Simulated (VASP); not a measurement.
Set up this calculation in VASP 6.6.1, as the native input.

```
Task                   : electric field gradients
Functional             : LDA
Potentials or basis    : VASP PAW LDA potentials, release 64 (Zr_sv, B)
Cutoff                 : 420 eV
k mesh                 : 12 × 12 × 9
Occupations            : fermi-dirac, width 0.05 eV
Spin                   : no spin polarisation
Dipole correction      : no
Further INCAR settings : ALGO = Normal; EDIFF = 1e-08; NBANDS = 16
```

The structure of ZrB2 lies in POSCAR:

```
ZrB2
1.0
    3.0700498307      0.0000000000      0.0000000000
   -1.5350249154      2.6587411443      0.0000000000
    0.0000000000      0.0000000000      3.5200000000
Zr B
1 2
Direct
    0.0000000000      0.0000000000      0.0000000000
    0.3333333333      0.6666666667      0.5000000000
    0.6666666667      0.3333333333      0.5000000000
```

This cell differs from its parent crystal: equal xx and yy strain of -3 %.

One way to write it, as run:

INCAR

```
PREC = Accurate ; ENCUT = 420
EDIFF = 1E-8 ; ISMEAR = -1
SIGMA = 0.05 ; LREAL = F
LASPH = T ; NELM = 120
ALGO = Normal ; ISIF = 2
LWAVE = F ; LCHARG = F
LEFG = T ; NBANDS = 16
GGA_COMPAT = F
```

KPOINTS

```
Automatic mesh
0
Gamma
  12 12 9
```

Potentials or basis: VASP PAW LDA potentials, release 64 (Zr_sv, B).

Run with:

```console
$ cat potpaw_LDA.64/Zr_sv/POTCAR potpaw_LDA.64/B/POTCAR > POTCAR
$ mpirun -np 1 vasp_std > vasp.out
```

Results of the run:

```
Pressure                                : 9.8 GPa
Band gap on the k mesh                  : zero (bands 9 and 10 overlap by 1.35 eV)
Largest electric field gradient by atom : Zr +48.4; B +3.5 V/Å²
```

Caveat: the cell differs from its parent crystal (equal xx and yy strain of -3 %); the stress differs along the axes, from 2 to 14 GPa; without QUAD_EFG the Cq values of the log hold for a quadrupole moment of 1 mb, not for the nuclei.

Wall time 25 s on 1 thread of Intel(R) Xeon(R) Processor (Emerald Rapids), on a shared host, peak memory 0.15 GiB.
